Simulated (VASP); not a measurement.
Input of a VASP 6.6.1 run:

File INCAR:

```
SYSTEM = TaN
PREC     = Accurate       ! precision mode
ENCUT    = 600            ! plane-wave cutoff, eV
EDIFF    = 1E-6           ! SCF threshold, eV
ISMEAR   = 0              ! smearing method
SIGMA    = 0.1            ! smearing width, eV
LREAL    = .False.        ! projectors in reciprocal space
LASPH    = .True.         ! aspherical terms in the spheres
NELM     = 120            ! most SCF steps
ALGO     = Normal         ! electronic algorithm
ISIF     = 2              ! what is computed and relaxed
LWAVE    = .False.        ! write WAVECAR
LCHARG   = .True.         ! write CHGCAR
GGA      = PS             ! functional
IVDW     = 12             ! dispersion correction
LELF     = .True.         ! ELF
LVHAR    = .True.       
NBANDS   = 15             ! bands
GGA_COMPAT= .False.
```

The input KPOINTS:

```
Automatic mesh
0
Gamma
  9 9 6
  0 0 0
```

The input POSCAR:

```
TaN
1.0
    2.9300000000      0.0000000000      0.0000000000
   -1.4650000000      2.5374544000      0.0000000000
    0.0000000000      0.0000000000      2.8700000000
Ta N
1 1
Direct
    0.0000000000      0.0000000000      0.0000000000
    0.3333333000      0.6666667000      0.5000000000
```

Potentials or basis: VASP PAW PBE potentials, release 64 (Ta_pv, N).

The run is started by

```bash
$ cat potpaw_PBE.64/Ta_pv/POTCAR potpaw_PBE.64/N/POTCAR > POTCAR
$ mpirun -np 1 vasp_std > vasp.out
```

**Question.** What does it give for the band gap on the k mesh?

**Answer.** Zero (bands 8 and 9 overlap by 0.31 eV).

**Question.** What does it give for the pressure?

**Answer.** -7.7 GPa.

**Question.** What does it give for the dispersion energy per atom?

**Answer.** -0.464 eV.

Stress tensor (GPa, compression positive):
```
-7.93  0.00  0.00
 0.00 -7.93  0.00
 0.00  0.00 -7.18
```

Caveat: the k points lie up to 0.36 Å⁻¹ apart; the PAW data sets were made with another functional, which shifts forces and pressure a little; spin-orbit coupling is left out, which moves the levels of the heavy elements.

Cost: the PBEsol+D3(BJ) single point behind this (2 atoms in its input) took 12 s of wall time on one MPI rank of Intel Xeon 8481C. The host was shared with other jobs, which can slow a run.
